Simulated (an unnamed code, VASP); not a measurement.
# Au in VASP and in the unnamed code

```xyz
6
Lattice="2.9401 0.0000 0.0000 0.0000 4.1579 0.0000 0.0000 0.0000 20.3502" Properties=species:S:1:pos:R:3 pbc="T T T"
Au    0.7350    1.0395    6.6017
Au    2.2051    3.1184    7.8664
Au    0.7350    1.0395    9.4924
Au    2.2051    3.1184   10.8578
Au    0.7350    1.0395   12.4838
Au    2.2051    3.1184   13.7485
```

Alike in both runs: functional PBE; k mesh 12 × 9 × 1; occupations fermi-dirac, width 0.05 eV; no spin polarisation.

The unnamed code relaxed the structure, and its values are those at the end. VASP's run is a single point on that final structure, the one shown.

```csv
,VASP,unnamed code
version,VASP 6.6.1,unnamed code
potentials or method,"VASP PAW PBE potentials, release 64 (Au)","PAW with the unnamed code's default frozen-core files, scalar-relativistic"
plane-wave cutoff (eV),520,420
valence electrons in the cell,66,114
```

The unnamed code gave:

| Quantity | Value |
| --- | --- |
| rms of the force components (eV/Å) | 0.000 |

Question: Estimate VASP's values.

Answer: rms of the force components (eV/Å): 0.003.

VASP's potentials hold 66 valence electrons a cell and the unnamed code's 114, so a difference there can come from the potentials and not from the codes. The unnamed code's warnings: stress scf threshold loose, vacuum density over bound.

Neither program's run includes spin-orbit coupling.

Time and hardware:

- unnamed code: 147 s of wall time on 2 threads of an Arm Neoverse V1, started by `dft run input.yaml --threads 2 --pin off --max-ram 4096MiB --backend cpu --events-out ev --progress --plain --runs-dir out`.

Each run was timed once on a host shared with other jobs, which can slow it. The unnamed code's time covers its whole relaxation, of 5 steps. The unnamed code was a development build. These times show the scale of the cost.
